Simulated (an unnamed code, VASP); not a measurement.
One calculation of Sn2PW3, two programs

File INCAR:

```
PREC     = Accurate       # precision mode
ENCUT    = 520            # plane-wave cutoff, eV
EDIFF    = 1E-6           # SCF threshold, eV
ISMEAR   = 0              # smearing method
SIGMA    = 0.1            # smearing width, eV
LREAL    = False          # projectors in reciprocal space
LASPH    = True           # aspherical terms in the spheres
NELM     = 80             # most SCF steps
ALGO     = Normal         # electronic algorithm
ISIF     = 2              # what is computed and relaxed
LWAVE    = False          # write WAVECAR
LCHARG   = False          # write CHGCAR
GGA      = PE             # functional
NBANDS   = 46             # bands
```

KPOINTS

```
regular mesh
0
Gamma
  3 3 3
```

POSCAR

```
Sn2PW3
1.0
    3.1276737400      1.8057632700      4.2557535800
   -3.1276737400      1.8057632700      4.2557535800
    0.0000000000     -3.6115265500      4.2557535800
Sn P W
2 1 3
Direct
    0.7514807600      0.7514807600      0.7514807600
    0.2485192400      0.2485192400      0.2485192400
    0.5000000000      0.5000000000      0.5000000000
    0.0000000000      0.0000000000      0.5000000000
    0.5000000000      0.0000000000      0.0000000000
    0.0000000000      0.5000000000      0.0000000000
```

Input for the unnamed code:

```yaml
crystal:
  lattice:
    - [3.12767374, 1.80576327, 4.25575358]
    - [-3.12767374, 1.80576327, 4.25575358]
    - [0.0, -3.61152655, 4.25575358]
  atoms:
    - { symbol: Sn, position: [0.75148076, 0.75148076, 0.75148076] }
    - { symbol: Sn, position: [0.24851924, 0.24851924, 0.24851924] }
    - { symbol: P, position: [0.5, 0.5, 0.5] }
    - { symbol: W, position: [0.0, 0.0, 0.5] }
    - { symbol: W, position: [0.5, 0.0, 0.0] }
    - { symbol: W, position: [0.0, 0.5, 0.0] }
basis:
  ecutwfc: 420
kpoints:
  mp_grid: { grid: [3, 3, 3] }
hamiltonian:
  xc: pbe
scf:
  occupations: { method: gaussian, width: 0.1 }
  lower_state_search: "off"
output:
  forces: true
  stress: true
  eigenvalues: true
```

Alike in both runs: task single point; functional PBE; k mesh 3 × 3 × 3; occupations gaussian, width 0.1 eV; no spin polarisation.

|  | VASP | unnamed code |
| --- | --- | --- |
| version | VASP 6.6.1 | unnamed code |
| potentials or method | VASP PAW PBE potentials, release 64 (Sn_d, P, W_sv) | scalar-relativistic, plane waves, PAW |
| plane-wave cutoff (eV) | 520 | 420 |
| valence electrons in the cell | 75 | 75 |

|  | VASP | unnamed code | unnamed code less VASP |
| --- | --- | --- | --- |
| gap on the k mesh at the Fermi level (eV) | none | none | - |
| rms of the force components (eV/Å) | 8.914 | 8.804 | -0.1105 |

Atom by atom the forces differ by 0.111 eV/Å (rms over components). A gap of «none» marks a metal or a gap that the smearing closes. The functional is the same, so the differences come from potentials, cutoffs and numerics.

The k mesh is coarse, so the values compare programs but aren't converged. Neither program's run includes spin-orbit coupling.

Cost of the runs:

|  | unnamed code | VASP |
| --- | --- | --- |
| wall time | 2.9 s | not given |
| run on | 1 thread | 1 core |
| processor | Arm Neoverse V2 | Intel Xeon 6975P-C (Granite Rapids) |
| launch command | `dft run input.yaml --threads 1 --pin off --max-ram 2560MiB --backend cpu --events-out ev --progress --plain --runs-dir out` | `mpirun -np 1 vasp_std > vasp.out` |

Each run was timed once on a host shared with other jobs, which can slow it. A time includes anything else that the run computed. The unnamed code was a development build. These times show the scale of the cost.
